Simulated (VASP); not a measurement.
# Au (Im-3m) in VASP: single point with PBEsol

Aim: the single point of Au with PBEsol.

All numbers are computed with VASP 6.6.1; they aren't measurements. Logs are shortened: lines on timing, memory, paths and dates and some standing lists are left out, and cuts for length are marked.

## 1. The cell of the first run

It takes space group Im-3m (No. 229, cubic). The conventional cell has a = 3.315 Å, b = 3.315 Å, c = 3.315 Å, α = 90.00°, β = 90.00°, γ = 90.00°. Within 3.8 Å of Au (site symmetry m-3m) lie 14 Au at 2.87 to 3.31 Å.

This isn't the form of Au at room conditions, which is fcc.

## 2. Single point, PBEsol

File INCAR:

```
PREC     = Accurate       # precision mode
ENCUT    = 500            # plane-wave cutoff, eV
EDIFF    = 1E-6           # SCF threshold, eV
ISMEAR   = 1              # smearing method
SIGMA    = 0.1            # smearing width, eV
LREAL    = False          # projectors in reciprocal space
LASPH    = True           # aspherical terms in the spheres
NELM     = 120            # most SCF steps
ALGO     = Normal         # electronic algorithm
ISIF     = 2              # what is computed and relaxed
LWAVE    = False          # write WAVECAR
LCHARG   = False          # write CHGCAR
GGA      = PS             # functional
NBANDS   = 12             # bands
GGA_COMPAT= False
```

File KPOINTS:

```
Automatic mesh
0
Gamma
  15 15 15
```

File POSCAR:

```
Au
1.0
   -1.6572690000      1.6572690000      1.6572690000
    1.6572690000     -1.6572690000      1.6572690000
    1.6572690000      1.6572690000     -1.6572690000
Au
1
Direct
    0.0000000000      0.0000000000      0.0000000000
```

Potentials or basis: VASP PAW PBE potentials, release 64 (Au).

Command:

```bash
$ cat potpaw_PBE.64/Au/POTCAR > POTCAR
$ mpirun -np 1 vasp_std > vasp.out
```

OUTCAR:

```text
PREC = Accurate
   ENCUT = 500
   EDIFF = 1E-6
   ISMEAR = 1
   LREAL = False
   LASPH = True
   NELM = 120
   ISIF = 2
   GGA = PS

 ion  position               nearest neighbor table
   1  0.000  0.000  0.000-

  LATTYP: Found a body centered cubic cell.
 ALAT       =     3.3145380000

  Lattice vectors:

 A1 = (  -1.6572690000,   1.6572690000,   1.6572690000)
 A2 = (   1.6572690000,  -1.6572690000,   1.6572690000)
 A3 = (   1.6572690000,   1.6572690000,  -1.6572690000)

Analysis of symmetry for initial positions (statically):
=====================================================================
 Subroutine PRICEL returns:
 Original cell was already a primitive cell.

 Routine SETGRP: Setting up the symmetry group for a
 body centered cubic supercell.

 Subroutine GETGRP returns: Found 48 space group operations
 (whereof 48 operations were pure point group operations)
 out of a pool of 48 trial point group operations.

The static configuration has the point symmetry O_h .

Analysis of symmetry for dynamics (positions and initial velocities):
=====================================================================
 Subroutine PRICEL returns:
 Original cell was already a primitive cell.

 Routine SETGRP: Setting up the symmetry group for a
 body centered cubic supercell.

 Subroutine GETGRP returns: Found 48 space group operations
 (whereof 48 operations were pure point group operations)
 out of a pool of 48 trial point group operations.

The dynamic configuration has the point symmetry O_h .

 Subroutine INISYM returns: Found 48 space group operations
 (whereof 48 operations are pure point group operations),
 and found     1 'primitive' translations

----------------------------------------------------------------------------------------

                                     Primitive cell

  volume of cell :      18.2070

  direct lattice vectors                    reciprocal lattice vectors
    -1.657269000  1.657269000  1.657269000     0.000000000  0.301701172  0.301701172
     1.657269000 -1.657269000  1.657269000     0.301701172  0.000000000  0.301701172
     1.657269000  1.657269000 -1.657269000     0.301701172  0.301701172  0.000000000

  length of vectors
     2.870474110  2.870474110  2.870474110     0.426669890  0.426669890  0.426669890

  position of ions in fractional coordinates (direct lattice)
     0.000000000  0.000000000  0.000000000

  ion indices of the primitive-cell ions
   primitive index   ion index
                 1           1

----------------------------------------------------------------------------------------

 KPOINTS: Automatic mesh

Automatic generation of k-mesh.
 Grid dimensions read from file:
 generate k-points for:   15   15   15

 Generating k-lattice:

  Cartesian coordinates                     Fractional coordinates (reciprocal lattice)
     0.000000000  0.020113411  0.020113411     0.066666667  0.000000000  0.000000000
     0.020113411  0.000000000  0.020113411     0.000000000  0.066666667  0.000000000
     0.020113411  0.020113411  0.000000000     0.000000000  0.000000000  0.066666667

  Length of vectors
     0.028444659  0.028444659  0.028444659

  Shift w.r.t. Gamma in fractional coordinates (k-lattice)
     0.000000000  0.000000000  0.000000000

 Subroutine IBZKPT returns following result:
 ===========================================

 Found    120 irreducible k-points:

 Following reciprocal coordinates:
            Coordinates               Weight
  0.000000  0.000000  0.000000      1.000000
  0.066667  0.000000  0.000000     12.000000
  0.133333  0.000000  0.000000     12.000000
  0.200000  0.000000  0.000000     12.000000
  0.266667  0.000000  0.000000     12.000000
  0.333333  0.000000  0.000000     12.000000
[... 16 lines left out ...]
  0.333333  0.200000  0.000000     48.000000
  0.400000  0.200000  0.000000     24.000000
 [... further k-points ...]
   k-points           NKPTS =    120   k-points in BZ     NKDIM =    120   number of bands    NBANDS=     12
   number of dos      NEDOS =    301   number of ions     NIONS =      1
   total plane-waves  NPLWV =  13824
   dimension x,y,z NGX =    24 NGY =   24 NGZ =   24
   dimension x,y,z NGXF=    48 NGYF=   48 NGZF=   48
   ions per type =               1
   NGX,Y,Z   is equivalent  to a cutoff of  13.90, 13.90, 13.90 a.u.
   NGXF,Y,Z  is equivalent  to a cutoff of  27.80, 27.80, 27.80 a.u.
 SYSTEM =  unknown system
   PREC   = accura    normal or accurate (medium, high low for compatibility)
   ISTART =      0    job   : 0-new  1-cont  2-samecut
   ICHARG =      2    charge: 1-file 2-atom 10-const
   ISPIN  =      1    spin polarized calculation?
   LNONCOLLINEAR =      F non collinear calculations
   LSORBIT =      F    spin-orbit coupling
   LASPH  =      T    aspherical Exc in radial PAW
   ENCUT  =  500.0 eV  36.75 Ry    6.06 a.u.   5.23  5.23  5.23*2*pi/ulx,y,z
   NELM   =    120;   NELMIN=  2; NELMDL= -5     # of ELM steps
   EDIFF  = 0.1E-05   stopping-criterion for ELM
   LREAL  =      F    real-space projection
   EDIFFG = 0.1E-04   stopping-criterion for IOM
   NSW    =      0    number of steps for IOM
   IBRION =     -1    ionic relax: 0-MD 1-quasi-New 2-CG
   NFREE  =      0    steps in history (QN), initial steepest desc. (CG)
   ISIF   =      2    stress and relaxation
   ISYM   =      2    0-nonsym 1-usesym 2-fastsym
   POTIM  = 0.5000    time-step for ionic-motion
   TEBEG  =    0.0;   TEEND  =   0.0 temperature during run
   PSTRESS=    0.0 pullay stress
   NELECT =      11.0000    total number of electrons
   NUPDOWN=      -1.0000    fix difference up-down
   EMIN   =  10.00;   EMAX   =-10.00  energy-range for DOS
   EFERMI =   0.00;   METHOD = LEGACY
   ISMEAR =     1;   SIGMA  =   0.10  broadening in eV -4-tet -1-fermi 0-gaus
   EFERMI_NEDOS =   21; number of points for ismear=-14 and -15
   IALGO  =     38    algorithm
   IMIX   =      4    mixing-type and parameters
     AMIX     =   0.40;   BMIX     =  1.00
     AMIX_MAG =   1.60;   BMIX_MAG =  1.00
  volume/ion in A,a.u.               =      18.21       122.87
  Fermi-wavevector in a.u.,A,eV,Ry     =   1.383968  2.615320 26.060157  1.915367
  Thomas-Fermi vector in A             =   2.508516
   LORBIT       =      0    0 simple, 1 ext, 2 COOP (PROOUT), +10 PAW based schemes
   GGA     = PS    functional components
   LHFCALC =     F    Hartree Fock is set to
   AEXX    =    0.0000 exact exchange contribution
   IVDW    =     0    specifies the selected vdW correction
   LEPSILON=     F    determine dielectric tensor
   LRPA    =     F    only Hartree local field effects (RPA)
 non-spin polarized calculation
 Methfessel and Paxton  Order N= 1 SIGMA  =   0.10
  energy-cutoff  :      500.00
  volume of cell :       18.21
 maximum number of plane-waves:       478
 NGX is ok and might be reduce to    24

 number of electron      10.9999998 magnetization

 Free energy of the ion-electron system (eV)
  ---------------------------------------------------
  ext. energy  EPLUGINS =         0.00000000
  ---------------------------------------------------
  free energy    TOTEN  =        -3.86376449 eV

  energy without entropy =       -3.86367475  energy(sigma->0) =       -3.86373458

 E-fermi :   8.0954     XC(G=0): -12.4973

 val. band max:        8.0915128358   @ k =  -0.4000   0.4667   0.0667
 cond. band min:       8.1435256651   @ k =  -0.4000   0.4000   0.2000
 fundamental gap:      0.0520128293
 Fermi energy:         8.0953590854

 k-point     1 :       0.0000    0.0000    0.0000
  band No.  band energies     occupation
      1      -1.0144      2.00000
      2       3.7142      2.00000
      3       3.7142      2.00000
      4       3.7142      2.00000
      5       5.4676      2.00000
      6       5.4676      2.00000
      7      24.6847      0.00000
      8      24.6847      0.00000
      9      24.6847      0.00000
     10      31.3357      0.00000
     11      31.3357      0.00000
     12      31.3357      0.00000

 k-point     2 :       0.0667    0.0000    0.0000
  band No.  band energies     occupation
      1      -0.8598      2.00000
      2       3.6672      2.00000
      3       3.7189      2.00000
      4       3.8197      2.00000
      5       5.4119      2.00000
      6       5.4709      2.00000
      7      24.6204      0.00000
      8      24.7118      0.00000
      9      24.8735      0.00000
     10      29.7928      0.00000
     11      29.8765      0.00000
     12      30.7605      0.00000

 k-point     3 :       0.1333    0.0000    0.0000
  band No.  band energies     occupation
      1      -0.4126      2.00000
      2       3.5370      2.00000
      3       3.7276      2.00000
      4       4.1277      2.00000
      5       5.2874      2.00000
      6       5.4822      2.00000
      7      23.9473      0.00000
      8      24.5605      0.00000
      9      25.4154      0.00000
     10      27.9848      0.00000
     11      28.6937      0.00000
     12      29.3060      0.00000
[... 286 lines left out ...]
 k-point    23 :       0.3333    0.2000    0.0000
  band No.  band energies     occupation
      1       2.1974      2.00000
      2       3.0231      2.00000
      3       4.3145      2.00000
      4       5.3121      2.00000
      5       5.8404      2.00000
      6       9.3254     -0.00000
      7      12.9490      0.00000
      8      17.4353      0.00000
      9      21.8645      0.00000
     10      28.1667      0.00000
     11      30.2007      0.00000
     12      33.0945      0.00000

 k-point    24 :       0.4000    0.2000    0.0000
  band No.  band energies     occupation
      1       2.1847      2.00000
      2       2.9957      2.00000
      3       4.4732      2.00000
      4       5.3375      2.00000
      5       5.9441      2.00000
      6      10.7342      0.00000
      7      11.2558      0.00000
      8      17.1372      0.00000
      9      21.7201      0.00000
     10      28.5347      0.00000
     11      29.8635      0.00000
     12      33.0477      0.00000

 [... further k-points ...]

------------------------ aborting loop because EDIFF is reached ----------------------------------------

  FORCE on cell =-STRESS in cart. coord.  units (eV):
  Direction    XX          YY          ZZ          XY          YZ          ZX
  --------------------------------------------------------------------------------------
  -------------------------------------------------------------------------------------
  Total       -1.0640039     -1.0640039     -1.0640039     -0.0000000      0.0000000      0.0000000
  in kB      -93.6299511    -93.6299511    -93.6299511     -0.0000000      0.0000000      0.0000000
  external PRESSURE =     -93.6299511 kB  Pullay stress =       0.0000000 kB

 VOLUME and BASIS-vectors are now :
 -----------------------------------------------------------------------------
  energy-cutoff  :      500.00
  volume of cell :       18.21
      direct lattice vectors                 reciprocal lattice vectors
    -1.657269000  1.657269000  1.657269000     0.000000000  0.301701172  0.301701172
     1.657269000 -1.657269000  1.657269000     0.301701172  0.000000000  0.301701172
     1.657269000  1.657269000 -1.657269000     0.301701172  0.301701172  0.000000000

 POSITION                                       TOTAL-FORCE (eV/Angst)
 -----------------------------------------------------------------------------------
      0.00000      0.00000      0.00000         0.000000      0.000000      0.000000
 -----------------------------------------------------------------------------------
    total drift:                               -0.000000      0.000000      0.000000

  FREE ENERGIE OF THE ION-ELECTRON SYSTEM (eV)
  ---------------------------------------------------
  free  energy   TOTEN  =        -3.8637644928 eV

  energy  without entropy=       -3.8636747492  energy(sigma->0) =       -3.86373458
```

Wall time 29 s (1 thread of Intel Xeon 8481C, shared host); peak memory 0.15 GiB.

Results:

```yaml
Free_energy: -3.8638 eV
Pressure: -9.4 GPa
Band_gap_on_the_k_mesh: zero (an odd number of electrons rules out a gap without spin polarisation)
```

Levels at points of the mesh, in eV from the Fermi level:
```tsv
k point	band 3	band 4	band 5	band 6	band 7	band 8	band 9	band 10
(0.00, 0.00, 0.00)	-4.38	-4.38	-2.63	-2.63	16.59	16.59	16.59	23.24
```

Caveat: the cell stands under tension; the PAW data sets were made with another functional, which shifts forces and pressure a little; spin-orbit coupling is left out, which moves the levels of the heavy elements.

The gap in the log of VASP goes by the Fermi energy; the results here count the filled bands.